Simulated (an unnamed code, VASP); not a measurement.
## CdSn2O3 in VASP and in the unnamed code

```
Cd Sn O
1.0
     5.00985   -3.90347    0.00000
     5.00985    3.90347    0.00000
     0.00000    0.00000    3.20053
Cd Sn O
1 2 3
Direct
  0.00000 0.00000 0.50000
  0.00000 0.50000 0.00000
  0.50000 0.00000 0.00000
  0.14858 0.14858 0.00000
  0.85142 0.85142 0.00000
  0.50000 0.50000 0.50000
```

Alike in both runs: functional PBE; k mesh 4 × 4 × 4; occupations gaussian, width 0.1 eV; no spin polarisation.

The unnamed code relaxed the structure, and its values are those at the end. VASP's run is a single point on that final structure, the one shown.

```csv
,VASP,unnamed code
version,VASP 6.6.1,unnamed code
potentials or method,"VASP PAW PBE potentials, release 64 (Cd_sv_GW, Sn_d, O)","scalar-relativistic, plane waves, PAW"
plane-wave cutoff (eV),700,420
valence electrons in the cell,66,66
```

```csv
,VASP,unnamed code,unnamed code less VASP
gap on the k mesh at the Fermi level (eV),none,none,-
pressure (GPa),0.0,0.0,0.00
rms of the force components (eV/Å),0.003,0.007,+0.0040
```

A gap of «none» marks a metal or a gap that the smearing closes. The functional is the same, so the differences come from potentials, cutoffs and numerics.

The k mesh is coarse, so the values compare programs but aren't converged.

Cost of the runs:

- unnamed code: 63 s of wall time on 1 thread of an Intel Xeon 6975P-C (Granite Rapids), started by `dft run input.yaml --threads 1 --pin off --max-ram 2560MiB --backend cpu --events-out ev --progress --plain --runs-dir out`.

Each run was timed once on a host shared with other jobs, which can slow it. The unnamed code's time covers its whole relaxation, of 23 steps. The unnamed code was a development build. These times show the scale of the cost.
